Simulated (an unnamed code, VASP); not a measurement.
GaAs in VASP and in the unnamed code

File INCAR:

```
SYSTEM = GaAs
  ALGO = Normal
  EDIFF = 1E-6
  ENCUT = 510
  GGA = PE
  GGA_COMPAT = .FALSE.
  ISIF = 2
  ISMEAR = -1
  LASPH = .TRUE.
  LCHARG = .FALSE.
  LREAL = .FALSE.
  LWAVE = .FALSE.
  NBANDS = 21
  NELM = 120
  PREC = Accurate
  SIGMA = 0.02
```

KPOINTS

```
k-points
0
G
  8 8 8
  0 0 0
```

File POSCAR:

```
GaAs
1.0
   -0.0109545957      2.8221304990      2.8221304990
    2.8221304990     -0.0109545957      2.8221304990
    2.8221304990      2.8221304990     -0.0109545957
Ga As
1 1
Direct
   -0.0002598000     -0.0002598000     -0.0002598000
    0.2502598000      0.2502598000      0.2502598000
```

Input for the unnamed code:

```yaml
crystal:
  lattice:
    - [-0.0109545957, 2.822130499, 2.822130499]
    - [2.822130499, -0.0109545957, 2.822130499]
    - [2.822130499, 2.822130499, -0.0109545957]
  atoms:
    - { symbol: Ga, position: [-0.0002598, -0.0002598, -0.0002598] }
    - { symbol: As, position: [0.2502598, 0.2502598, 0.2502598] }
kpoints:
  mp_grid: { grid: [8, 8, 8] }
  band_path:
    path:
      - [0.0, 0.0, 0.0]
      - [-0.5, -0.5, 0.0]
      - [-0.375, -0.375, 0.25]
      - [-0.375, 0.0, 0.375]
      - [0.0, 0.0, 0.5]
      - [-0.5, -0.25, 0.25]
    npoints: 1
hamiltonian:
  xc: pbe
scf:
  occupations: { method: fermi_dirac, width: 0.02 }
  n_extra_bands: 4
output:
  forces: true
  stress: true
  eigenvalues: true
```

Change from the starting cell: shear_111 strain -0.6%.

Alike in both runs: task single point; functional PBE; k mesh 8 × 8 × 8; occupations fermi-dirac, width 0.02 eV; no spin polarisation.

|  | VASP | unnamed code |
| --- | --- | --- |
| version | VASP 6.6.1 | unnamed code |
| potentials or method | VASP PAW PBE potentials, release 64 (Ga_d, As_d) | plane waves, PAW |
| plane-wave cutoff (eV) | 510 | 420 |
| valence electrons in the cell | 28 | 28 |

|  | VASP | unnamed code | unnamed code less VASP |
| --- | --- | --- | --- |
| pressure (GPa) | 3.2 | 3.2 | +0.05 |
| traceless stress, the component that is largest in VASP (GPa) | 0.22 | 0.22 | 0.000 |
